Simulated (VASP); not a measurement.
# LiGeN in VASP: further runs

LiGeN is run at these levels: PBE; tasks: single point.

All numbers are computed with VASP 6.6.1; they aren't measurements. Logs are shortened: lines on timing, memory, paths and dates and some standing lists are left out, and cuts for length are marked.

**1. The cell of the first run**

It takes space group P4/mmm (No. 123, tetragonal). The conventional cell has a = 3.507 Å, b = 3.507 Å, c = 3.446 Å, α = 90.00°, β = 90.00°, γ = 90.00°. Li (site symmetry 4/mmm) has 2 N at 1.72 Å within 2.3 Å. Ge (site symmetry 4/mmm) has 4 Li at 2.48 Å and 8 N at 3.02 Å within 3.3 Å. N (site symmetry 4/mmm) has 2 Li at 1.72 Å within 2.3 Å.

The cell was generated, and may not be a known phase.

**2. Single point, PBE**

File INCAR:

```
SYSTEM = LiGeN
  PREC = Accurate
  ENCUT = 750
  EDIFF = 1E-6
  ISMEAR = 0
  SIGMA = 0.15
  LREAL = .False.
  LASPH = .True.
  NELM = 120
  ALGO = Normal
  ISIF = 2
  LWAVE = .False.
  LCHARG = .True.
  GGA = PE
  LELF = .True.
  LVHAR = .True.
  NBANDS = 18
  GGA_COMPAT = .False.
```

File KPOINTS:

```
regular mesh
0
Gamma
  5 5 3
  0 0 0
```

File POSCAR:

```
LiGeN
1.0
    3.5073866755      0.0000000000      0.0000000000
    0.0000000000      3.5073866755      0.0000000000
    0.0000000000      0.0000000000      3.4460365751
Li Ge N
1 1 1
Direct
    0.0000000000      0.0000000000      0.0000000000
    0.5000000000      0.5000000000      0.0000000000
    0.0000000000      0.0000000000      0.5000000000
```

Potentials or basis: VASP PAW PBE potentials, release 64 (Li_sv, Ge_d, N).

Launch:

```console
cat potpaw_PBE.64/Li_sv/POTCAR potpaw_PBE.64/Ge_d/POTCAR potpaw_PBE.64/N/POTCAR > POTCAR
mpirun -np 1 vasp_std > vasp.out
```

OUTCAR:

```text
SYSTEM = LiGeN
   PREC = Accurate
   ENCUT = 750
   EDIFF = 1E-6
   ISMEAR = 0
   LREAL = .False.
   LASPH = .True.
   NELM = 120
   ISIF = 2
   GGA = PE

 ion  position               nearest neighbor table
   1  0.000  0.000  0.000-   3 1.72   3 1.72   2 2.48   2 2.48   2 2.48   2 2.48
   2  0.500  0.500  0.000-   1 2.48   1 2.48   1 2.48   1 2.48
   3  0.000  0.000  0.500-   1 1.72   1 1.72

  LATTYP: Found a simple tetragonal cell.
 ALAT       =     3.5073866755
 C/A-ratio  =     0.9825083157

  Lattice vectors:

 A1 = (   3.5073866755,   0.0000000000,   0.0000000000)
 A2 = (   0.0000000000,   3.5073866755,   0.0000000000)
 A3 = (   0.0000000000,   0.0000000000,   3.4460365751)

Analysis of symmetry for initial positions (statically):
=====================================================================
 Subroutine PRICEL returns:
 Original cell was already a primitive cell.

 Routine SETGRP: Setting up the symmetry group for a
 simple tetragonal supercell.

 Subroutine GETGRP returns: Found 16 space group operations
 (whereof 16 operations were pure point group operations)
 out of a pool of 16 trial point group operations.

The static configuration has the point symmetry D_4h.

Analysis of symmetry for dynamics (positions and initial velocities):
=====================================================================
 Subroutine PRICEL returns:
 Original cell was already a primitive cell.

 Routine SETGRP: Setting up the symmetry group for a
 simple tetragonal supercell.

 Subroutine GETGRP returns: Found 16 space group operations
 (whereof 16 operations were pure point group operations)
 out of a pool of 16 trial point group operations.

The dynamic configuration has the point symmetry D_4h.

 Subroutine INISYM returns: Found 16 space group operations
 (whereof 16 operations are pure point group operations),
 and found     1 'primitive' translations

----------------------------------------------------------------------------------------

                                     Primitive cell

  volume of cell :      42.3923

  direct lattice vectors                    reciprocal lattice vectors
     3.507386675  0.000000000  0.000000000     0.285112562  0.000000000  0.000000000
     0.000000000  3.507386675  0.000000000     0.000000000  0.285112562  0.000000000
     0.000000000  0.000000000  3.446036575     0.000000000  0.000000000  0.290188446

  length of vectors
     3.507386675  3.507386675  3.446036575     0.285112562  0.285112562  0.290188446

  position of ions in fractional coordinates (direct lattice)
     0.000000000  0.000000000  0.000000000
     0.500000000  0.500000000  0.000000000
     0.000000000  0.000000000  0.500000000

  ion indices of the primitive-cell ions
   primitive index   ion index
                 1           1
                 2           2
                 3           3

----------------------------------------------------------------------------------------

 KPOINTS: regular mesh

Automatic generation of k-mesh.
 Grid dimensions read from file:
 generate k-points for:    5    5    3

 Generating k-lattice:

  Cartesian coordinates                     Fractional coordinates (reciprocal lattice)
     0.057022512  0.000000000  0.000000000     0.200000000  0.000000000  0.000000000
     0.000000000  0.057022512  0.000000000     0.000000000  0.200000000  0.000000000
     0.000000000  0.000000000  0.096729482     0.000000000  0.000000000  0.333333333

  Length of vectors
     0.057022512  0.057022512  0.096729482

  Shift w.r.t. Gamma in fractional coordinates (k-lattice)
     0.000000000  0.000000000  0.000000000

 Subroutine IBZKPT returns following result:
 ===========================================

 Found     12 irreducible k-points:

 Following reciprocal coordinates:
            Coordinates               Weight
  0.000000  0.000000  0.000000      1.000000
  0.200000  0.000000  0.000000      4.000000
  0.400000  0.000000  0.000000      4.000000
  0.200000  0.200000  0.000000      4.000000
  0.400000  0.200000  0.000000      8.000000
  0.400000  0.400000  0.000000      4.000000
  0.000000  0.000000  0.333333      2.000000
  0.200000  0.000000  0.333333      8.000000
  0.400000  0.000000  0.333333      8.000000
  0.200000  0.200000  0.333333      8.000000
  0.400000  0.200000  0.333333     16.000000
  0.400000  0.400000  0.333333      8.000000
   k-points           NKPTS =     12   k-points in BZ     NKDIM =     12   number of bands    NBANDS=     18
   number of dos      NEDOS =    301   number of ions     NIONS =      3
   total plane-waves  NPLWV =  32768
   dimension x,y,z NGX =    32 NGY =   32 NGZ =   32
   dimension x,y,z NGXF=    64 NGYF=   64 NGZF=   64
   ions per type =               1   1   1
   NGX,Y,Z   is equivalent  to a cutoff of  15.17, 15.17, 15.44 a.u.
   NGXF,Y,Z  is equivalent  to a cutoff of  30.34, 30.34, 30.88 a.u.
 SYSTEM =  LiGeN
   PREC   = accura    normal or accurate (medium, high low for compatibility)
   ISTART =      0    job   : 0-new  1-cont  2-samecut
   ICHARG =      2    charge: 1-file 2-atom 10-const
   ISPIN  =      1    spin polarized calculation?
   LNONCOLLINEAR =      F non collinear calculations
   LSORBIT =      F    spin-orbit coupling
   LASPH  =      T    aspherical Exc in radial PAW
   ENCUT  =  750.0 eV  55.12 Ry    7.42 a.u.   7.83  7.83  7.69*2*pi/ulx,y,z
   NELM   =    120;   NELMIN=  2; NELMDL= -5     # of ELM steps
   EDIFF  = 0.1E-05   stopping-criterion for ELM
   LREAL  =      F    real-space projection
   EDIFFG = 0.1E-04   stopping-criterion for IOM
   NSW    =      0    number of steps for IOM
   IBRION =     -1    ionic relax: 0-MD 1-quasi-New 2-CG
   NFREE  =      0    steps in history (QN), initial steepest desc. (CG)
   ISIF   =      2    stress and relaxation
   ISYM   =      2    0-nonsym 1-usesym 2-fastsym
   POTIM  = 0.5000    time-step for ionic-motion
   TEBEG  =    0.0;   TEEND  =   0.0 temperature during run
   PSTRESS=    0.0 pullay stress
   NELECT =      22.0000    total number of electrons
   NUPDOWN=      -1.0000    fix difference up-down
   EMIN   =  10.00;   EMAX   =-10.00  energy-range for DOS
   EFERMI =   0.00;   METHOD = LEGACY
   ISMEAR =     0;   SIGMA  =   0.15  broadening in eV -4-tet -1-fermi 0-gaus
   EFERMI_NEDOS =   21; number of points for ismear=-14 and -15
   IALGO  =     38    algorithm
   IMIX   =      4    mixing-type and parameters
     AMIX     =   0.40;   BMIX     =  1.00
     AMIX_MAG =   1.60;   BMIX_MAG =  1.00
  volume/ion in A,a.u.               =      14.13        95.36
  Fermi-wavevector in a.u.,A,eV,Ry     =   1.315588  2.486101 23.548590  1.730773
  Thomas-Fermi vector in A             =   2.445760
   LORBIT       =      0    0 simple, 1 ext, 2 COOP (PROOUT), +10 PAW based schemes
   GGA     = PE    functional components
   LHFCALC =     F    Hartree Fock is set to
   AEXX    =    0.0000 exact exchange contribution
   IVDW    =     0    specifies the selected vdW correction
   LEPSILON=     F    determine dielectric tensor
   LRPA    =     F    only Hartree local field effects (RPA)
 non-spin polarized calculation
 Gauss-broadening in eV      SIGMA  =   0.15
  energy-cutoff  :      750.00
  volume of cell :       42.39
 maximum number of plane-waves:      1983
 NGX is ok and might be reduce to    32

 number of electron      22.0000004 magnetization

 Free energy of the ion-electron system (eV)
  ---------------------------------------------------
  ext. energy  EPLUGINS =         0.00000000
  ---------------------------------------------------
  free energy    TOTEN  =       -11.32472612 eV

  energy without entropy =      -11.31430295  energy(sigma->0) =      -11.31951454

 E-fermi :   3.2527     XC(G=0): -10.0304

 val. band max:        3.1306719242   @ k =   0.4000   0.0000   0.3333
 cond. band min:       3.3679974998   @ k =   0.4000   0.4000   0.3333
 fundamental gap:      0.2373255756
 Fermi energy:         3.2527157432

 k-point     1 :       0.0000    0.0000    0.0000
  band No.  band energies     occupation
      1     -40.5089      2.00000
      2     -21.8698      2.00000
      3     -21.8419      2.00000
      4     -21.8338      2.00000
      5     -21.8295      2.00000
      6     -21.8295      2.00000
[... 10 lines left out ...]
     17      15.1659      0.00000
     18      18.4426      0.00000

 k-point     2 :       0.2000    0.0000    0.0000
  band No.  band energies     occupation
      1     -40.5080      2.00000
      2     -21.8686      2.00000
      3     -21.8367      2.00000
      4     -21.8361      2.00000
      5     -21.8313      2.00000
      6     -21.8294      2.00000
[... 10 lines left out ...]
     17      15.4200      0.00000
     18      15.6485      0.00000

 k-point     3 :       0.4000    0.0000    0.0000
  band No.  band energies     occupation
      1     -40.5067      2.00000
      2     -21.8675      2.00000
      3     -21.8397      2.00000
      4     -21.8342      2.00000
      5     -21.8291      2.00000
      6     -21.8275      2.00000
[... 10 lines left out ...]
     17      14.6805      0.00000
     18      16.1827      0.00000

 k-point     4 :       0.2000    0.2000    0.0000
  band No.  band energies     occupation
      1     -40.5073      2.00000
      2     -21.8668      2.00000
      3     -21.8378      2.00000
      4     -21.8320      2.00000
      5     -21.8312      2.00000
      6     -21.8310      2.00000
[... 123 lines left out ...]
      4     -21.8360      2.00000
      5     -21.8357      2.00000
      6     -21.8315      2.00000
[... 10 lines left out ...]
     17      14.4674      0.00000
     18      15.0057      0.00000

 k-point    11 :       0.4000    0.2000    0.3333
  band No.  band energies     occupation
      1     -40.5033      2.00000
      2     -21.8499      2.00000
      3     -21.8401      2.00000
      4     -21.8392      2.00000
      5     -21.8354      2.00000
      6     -21.8225      2.00000
[... 10 lines left out ...]
     17      14.5634      0.00000
     18      15.4684      0.00000

 k-point    12 :       0.4000    0.4000    0.3333
  band No.  band energies     occupation
      1     -40.5024      2.00000
      2     -21.8459      2.00000
      3     -21.8416      2.00000
      4     -21.8387      2.00000
      5     -21.8386      2.00000
      6     -21.8152      2.00000
[... 10 lines left out ...]
     17      14.3166      0.00000
     18      19.7838      0.00000

------------------------ aborting loop because EDIFF is reached ----------------------------------------

  FORCE on cell =-STRESS in cart. coord.  units (eV):
  Direction    XX          YY          ZZ          XY          YZ          ZX
  --------------------------------------------------------------------------------------
  -------------------------------------------------------------------------------------
  Total       -0.0652038     -0.0652038      0.1406219      0.0000000     -0.0000000      0.0000000
  in kB       -2.4643153     -2.4643153      5.3146711      0.0000000     -0.0000000      0.0000000
  external PRESSURE =       0.1286802 kB  Pullay stress =       0.0000000 kB

 VOLUME and BASIS-vectors are now :
 -----------------------------------------------------------------------------
  energy-cutoff  :      750.00
  volume of cell :       42.39
      direct lattice vectors                 reciprocal lattice vectors
     3.507386675  0.000000000  0.000000000     0.285112562  0.000000000  0.000000000
     0.000000000  3.507386675  0.000000000     0.000000000  0.285112562  0.000000000
     0.000000000  0.000000000  3.446036575     0.000000000  0.000000000  0.290188446

 POSITION                                       TOTAL-FORCE (eV/Angst)
 -----------------------------------------------------------------------------------
      0.00000      0.00000      0.00000         0.000000      0.000000      0.000000
      1.75369      1.75369      0.00000         0.000000      0.000000      0.000000
      0.00000      0.00000      1.72302         0.000000      0.000000      0.000000
 -----------------------------------------------------------------------------------
    total drift:                                0.000000     -0.000000     -0.000000

  FREE ENERGIE OF THE ION-ELECTRON SYSTEM (eV)
  ---------------------------------------------------
  free  energy   TOTEN  =       -11.3247261219 eV

  energy  without entropy=      -11.3143029530  energy(sigma->0) =      -11.31951454
```

It took 14 s on 1 thread of Intel Xeon 8481C, shared host; peak memory 0.18 GiB.

What came out:

```
Free energy            : -11.3247 eV
Pressure               : 0.0 GPa
Band gap on the k mesh : 0.24 eV (least direct gap 1.08 eV)
```

Stress tensor (GPa, compression positive):
```
-0.25  0.00  0.00
 0.00 -0.25  0.00
 0.00  0.00  0.53
```

Caveat: the k points lie up to 0.61 Å⁻¹ apart.

**3. Single point, PBE**

This run uses another cell than the first one, of 12.80 Å³/atom.

File INCAR:

```
SYSTEM = LiGeN
PREC     = Accurate       ! precision mode
ENCUT    = 750            ! plane-wave cutoff, eV
EDIFF    = 1E-6           ! SCF threshold, eV
ISMEAR   = 0              ! smearing method
SIGMA    = 0.15           ! smearing width, eV
LREAL    = .False.        ! projectors in reciprocal space
LASPH    = .True.         ! aspherical terms in the spheres
NELM     = 120            ! most SCF steps
ALGO     = Normal         ! electronic algorithm
ISIF     = 2              ! what is computed and relaxed
LWAVE    = .False.        ! write WAVECAR
LCHARG   = .False.        ! write CHGCAR
GGA      = PE             ! functional
NBANDS   = 18             ! bands
GGA_COMPAT= .False.
```

File KPOINTS:

```
Automatic mesh
0
Gamma
  5 5 3
  0 0 0
```

File POSCAR:

```
LiGeN
1.0
    1.9370974052     -1.9487669302      0.0000000000
    1.9370974052      1.9487669302      0.0000000000
    0.0000000000      0.0000000000      5.0870205394
Li Ge N
1 1 1
Direct
    0.0000000000      0.0000000000      0.5000000000
    0.0000000000      0.0000000000      0.0000000000
    0.5000000000      0.5000000000      0.5000000000
```

Potentials or basis: VASP PAW PBE potentials, release 64 (Li_sv, Ge_d, N).

Launch:

```console
cat potpaw_PBE.64/Li_sv/POTCAR potpaw_PBE.64/Ge_d/POTCAR potpaw_PBE.64/N/POTCAR > POTCAR
mpirun -np 1 vasp_std > vasp.out
```

Run time: 20 s. Hardware: 1 thread of Intel Xeon 8481C, shared host; peak memory 0.19 GiB.

It converged, with:

```yaml
Free_energy: -12.0666 eV
Pressure: 0.1 GPa
Band_gap_on_the_k_mesh: zero (bands 11 and 12 overlap by 1.27 eV)
```

Stress tensor (GPa, compression positive):
```
 0.40  0.00  0.00
 0.00  0.11  0.00
 0.00  0.00 -0.14
```

Levels at points of the mesh, in eV from the Fermi level:
```tsv
k point	band 8	band 9	band 10	band 11	band 12	band 13	band 14	band 15
(0.00, 0.00, 0.00)	-10.09	-4.54	0.42	0.47	2.75	7.78	7.81	9.08
```

Caveat: the k points lie up to 0.46 Å⁻¹ apart, too coarse for converged energies and pressures of a metal.

**4. Single point, PBE**

This run uses another cell than the first one, of 12.75 Å³/atom.

File INCAR:

```
ALGO = Normal
EDIFF = 1E-6
ENCUT = 750
GGA = PE
GGA_COMPAT = False
ISIF = 2
ISMEAR = 0
LASPH = True
LCHARG = False
LREAL = False
LWAVE = False
NBANDS = 18
NELM = 120
PREC = Accurate
SIGMA = 0.15
```

File KPOINTS:

```
k-points
0
Gamma
  4 4 4
```

File POSCAR:

```
LiGeN
1.0
    3.0985037897      0.0000000000      0.0000000000
    0.0000000000      3.0985037897      0.0000000000
    0.0000000000      0.0000000000      3.9827565882
Li Ge N
1 1 1
Direct
    0.5000000000      0.5000000000      0.5000000000
    0.0000000000      0.0000000000      0.0000000000
    0.5000000000      0.5000000000      0.0000000000
```

Launch:

```console
cat potpaw_PBE.64/Li_sv/POTCAR potpaw_PBE.64/Ge_d/POTCAR potpaw_PBE.64/N/POTCAR > POTCAR
mpirun -np 1 vasp_std > vasp.out
```

Run time: 11 s. Hardware: 1 thread of Intel Xeon 8481C, shared host; peak memory 0.18 GiB.

It converged, with:

- Free energy: -14.2506 eV
- Pressure: -0.1 GPa
- Band gap on the k mesh: zero (bands 11 and 12 overlap by 2.77 eV)

Stress tensor (GPa, compression positive):
```
-0.12  0.00  0.00
 0.00 -0.12  0.00
 0.00  0.00 -0.22
```

Levels at points of the mesh, in eV from the Fermi level:
| k point | band 8 | band 9 | band 10 | band 11 | band 12 | band 13 | band 14 | band 15 |
| --- | --- | --- | --- | --- | --- | --- | --- | --- |
| (0.00, 0.00, 0.00) | -4.77 | -4.63 | -3.30 | -3.30 | 3.12 | 3.93 | 6.91 | 8.77 |
| (0.50, 0.00, 0.00) | -10.12 | -3.15 | -1.84 | 1.25 | 1.35 | 1.86 | 5.10 | 5.13 |
| (0.50, 0.50, 0.00) | -6.77 | -6.77 | -6.05 | -2.55 | 3.35 | 4.98 | 4.98 | 8.55 |
| (0.00, 0.00, 0.50) | -5.90 | -3.71 | -3.17 | -3.17 | 1.39 | 7.85 | 9.00 | 9.00 |
| (0.50, 0.00, 0.50) | -9.68 | -3.10 | -2.59 | -1.75 | 2.71 | 3.06 | 5.51 | 6.19 |
| (0.50, 0.50, 0.50) | -6.49 | -6.49 | -5.48 | -2.14 | 0.35 | 2.59 | 2.59 | 8.83 |

Caveat: the k points lie up to 0.51 Å⁻¹ apart, too coarse for converged energies and pressures of a metal.

**5. The runs side by side**

| cell | k mesh | gap on the mesh (eV) | pressure (GPa) |
| --- | --- | --- | --- |
| a = 3.507, b = 3.507, c = 3.446 Å, 3 atoms, atomic positions A | 5 × 5 × 3 | 0.24 | 0.0 |
| a = 2.748, b = 2.748, c = 5.087 Å, angles 90.0, 90.0, 90.3°, 3 atoms, atomic positions B | 5 × 5 × 3 | none | 0.1 |
| a = 3.099, b = 3.099, c = 3.983 Å, 3 atoms, atomic positions C | 4 × 4 × 4 | none | -0.1 |

Alike in all rows: task single point; level PBE; potentials or basis VASP PAW PBE potentials, release 64 (Li_sv, Ge_d, N); no spin polarisation; cutoff (eV) 750; smearing gaussian 0.15 eV.

Caveats: all runs use coarse meshes.

Absolute energies hang on the potentials; compare differences alone.

The gap in the log of VASP goes by the Fermi energy; the results here count the filled bands.